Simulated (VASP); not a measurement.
**Zr2Si: relaxation of cell and atoms with PBE**

The system is Zr2Si.

```xyz
3
Lattice="0.0000 3.0176 3.0176 3.0176 0.0000 3.0176 3.0176 3.0176 0.0000" Properties=species:S:1:pos:R:3 pbc="T T T"
Zr    4.5264    4.5264    4.5264
Zr    1.5088    1.5088    1.5088
Si    0.0000    0.0000    0.0000
```

| Item | Value |
| --- | --- |
| Program | VASP 6.6.1 |
| Task | relaxation of cell and atoms |
| Functional | PBE |
| Potentials or basis | VASP PAW PBE potentials, release 64 (Zr_sv, Si) |
| Cutoff | 600 eV |
| k mesh | 6 × 6 × 6 |
| Occupations | gaussian, width 0.1 eV |
| Spin | no spin polarisation |
| Dipole correction | no |
| Further INCAR settings | ALGO = Normal; EDIFF = 1e-07; IBRION = 2; EDIFFG = -0.04; NSW = 90; ISIF = 3 |

- Relaxed volume: 21.65 Å³/atom
- Relaxed cell: a = 4.512 Å, b = 4.512 Å, c = 4.512 Å, α = 60.00°, β = 60.00°, γ = 60.00°
- Space group after relaxing (to 0.05 Å): Fm-3m (No. 225)
- Energy gained by relaxing: 223.4 meV/atom
- Ionic steps: 4
- Pressure after relaxing: -0.1 GPa
- Band gap on the k mesh: zero (band 14 reaches 8.29 eV, above the bottom of band 15 at 7.51 eV)

Step by step:
| step | energy change (eV) | largest force (eV/Å) | pressure (GPa) | volume (Å³) |
| --- | --- | --- | --- | --- |
| 1 | 0.0000 | 0.0000 | 24.70 | 54.96 |
| 2 | 0.2314 | 0.0000 | -15.31 | 80.62 |
| 3 | -0.6689 | 0.0000 | -0.80 | 65.37 |
| 4 | -0.6701 | 0.0000 | -0.13 | 64.96 |

Final structure:
```
CELL_PARAMETERS angstrom
0.00000 3.19062 3.19062
3.19062 0.00000 3.19062
3.19062 3.19062 0.00000
ATOMIC_POSITIONS crystal
Zr 0.75000 0.75000 0.75000
Zr 0.25000 0.25000 0.25000
Si 0.00000 0.00000 0.00000
```

Levels at points of the mesh, in eV from the Fermi level:
```tsv
k point	band 12	band 13	band 14	band 15	band 16	band 17
(0.00, 0.00, 0.00)	-3.28	-1.59	-1.59	1.80	3.61	3.61
(0.50, 0.00, 0.00)	-2.28	0.07	0.07	0.90	1.30	1.30
(0.50, 0.50, 0.00)	-1.31	-1.31	-0.97	-0.66	1.76	1.76
```

Wall time 50 s on 1 thread of Intel(R) Xeon(R) 6975P-C (Granite Rapids), with other jobs on the host, peak memory 0.21 GiB.

Caveat: the volume moved by over 15 % at a fixed basis, so the end points are rough.
